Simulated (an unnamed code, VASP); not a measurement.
## Two plane-wave programs on NaCl

```xyz
4
Lattice="3.8923 0.0000 0.0000 -1.9461 3.3708 0.0000 0.0000 0.0000 6.7368" Properties=species:S:1:pos:R:3 pbc="T T T"
Na    0.0000    0.0000    0.0000
Na    0.0000    0.0000    3.3684
Cl    0.0000    2.2472    1.6842
Cl    1.9461    1.1236    5.0526
```

Alike in both runs: task single point; functional r2SCAN; k mesh 12 × 12 × 4; no spin polarisation.

```csv
,VASP,unnamed code
version,VASP 6.6.1,unnamed code
potentials or method,"VASP PAW PBE potentials, release 64 (Na_pv, Cl)","plane waves, PAW"
plane-wave cutoff (eV),520,500
occupations,"gaussian, width 0.01 eV",fixed
valence electrons in the cell,28,32
```

```tsv
	VASP	unnamed code	unnamed code less VASP
gap on the k mesh at the Fermi level (eV)	5.89	5.86	-0.023
pressure (GPa)	-0.2	0.0	+0.22
traceless stress, the component that is largest in VASP (GPa)	-0.07	0.00	+0.075
```

VASP's potentials were made for PBE, not for r2SCAN. VASP's potentials hold 28 valence electrons a cell and the unnamed code's 32, so a difference there can come from the potentials and not from the codes.

Run times:

- unnamed code: 6.9 s of wall time on 2 threads of an Arm Neoverse V2, started by `dft run input.yaml --threads 2 --pin off --max-ram 2764MiB --backend cpu --events-out ev --progress --plain --runs-dir out`.

Each run was timed once on a shared host, so it is rough. A time includes anything else that the run computed. The unnamed code was a development build.
